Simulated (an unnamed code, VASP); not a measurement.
## Al2Cu: VASP beside the unnamed code

```xyz
9
Lattice="0.0000 -4.0842 0.0000 0.0000 0.0000 -2.8464 12.2525 -1.2253 0.0000" Properties=species:S:1:pos:R:3 pbc="T T T"
Al    1.0208    0.0000   -1.4232
Al    5.1050    0.0000   -1.4232
Al    9.1892    0.0000   -1.4232
Al   11.2313   -2.0421   -1.4232
Al    3.0629   -2.0421   -1.4232
Al    7.1471   -2.0421   -1.4232
Cu    3.0629   -4.0842    0.0000
Cu    7.1471   -4.0842    0.0000
Cu   11.2313   -4.0842    0.0000
```

Alike in both runs: task single point; functional PBEsol; k mesh 11 × 16 × 4; occupations gaussian, width 0.15 eV; no spin polarisation.

```csv
,VASP,unnamed code
version,VASP 6.6.1,unnamed code
potentials or method,"VASP PAW PBE potentials, release 64 (Al, Cu)","scalar-relativistic, plane waves, PAW"
plane-wave cutoff (eV),520,420
valence electrons in the cell,51,75
```

```csv
,VASP,unnamed code,unnamed code less VASP
gap on the k mesh at the Fermi level (eV),none,none,-
pressure (GPa),3.0,2.9,-0.16
"traceless stress, the component that is largest in VASP (GPa)",4.28,4.26,-0.012
rms of the force components (eV/Å),1.008,1.002,-0.0053
```

VASP's potentials were made for PBE, not for PBEsol. Atom by atom the forces differ by 0.006 eV/Å (rms over components). A gap of «none» marks a metal or a gap that the smearing closes. VASP's potentials hold 51 valence electrons a cell and the unnamed code's 75, so a difference there can come from the potentials and not from the codes.

Cost of the runs:

- unnamed code: 54 s of wall time on 2 threads of an Intel Xeon at 2.7 GHz, started by `dft run input.yaml --threads 2 --pin off --max-ram 5120MiB --backend cpu --events-out ev --progress --plain --runs-dir out`.

Each time is that of a single run on a host shared with other jobs, which can slow it. A time includes anything else that the run computed. The unnamed code was a development build. These times show the scale of the cost.
